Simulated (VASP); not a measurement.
MgI2:

```
Mg I
1.0
     2.02748    1.17056    7.25542
    -2.02748    1.17056    7.25542
     0.00000   -2.34113    7.25542
Mg I
1 2
Direct
  0.99999 0.99999 0.99999
  0.41792 0.41792 0.41792
  0.24876 0.24876 0.24876
```

Base run:

- Program: VASP 6.6.1
- Functional: r2SCAN
- Potentials or basis: VASP PAW PBE potentials, release 64 (Mg, I)
- Cutoff: 520 eV
- k mesh: 8 × 8 × 8
- Occupations: gaussian, width 0.01 eV
- Spin: no spin polarisation

Its results: band gap on the k mesh 3.26 eV (least direct gap 3.58 eV); pressure 0.5 GPa; largest force 0.050 eV/Å.

Q: The run is repeated on the same cell with these changes: functional from r2SCAN to PBE; occupations from gaussian, width 0.01 eV to fermi-dirac, width 0.02 eV. What comes out?

A: Band gap on the k mesh 2.75 eV (least direct gap 2.87 eV); pressure 1.0 GPa; largest force 0.011 eV/Å.

Caveats: spin-orbit coupling is left out, which moves the levels of the heavy elements; the PAW data sets were made with another functional, which shifts forces and pressure a little (at least some runs).

A k mesh can miss the band edges.

Wall times with 3 atoms in the input: PBE single point, 8.6 min; r2SCAN single point, 41 min. They ran on one MPI rank of Intel Xeon 8259CL. Launch command: `mpirun -np 1 vasp_std > vasp.out`. This isn't a like-for-like benchmark. The hosts were shared with other jobs, which can slow a run.
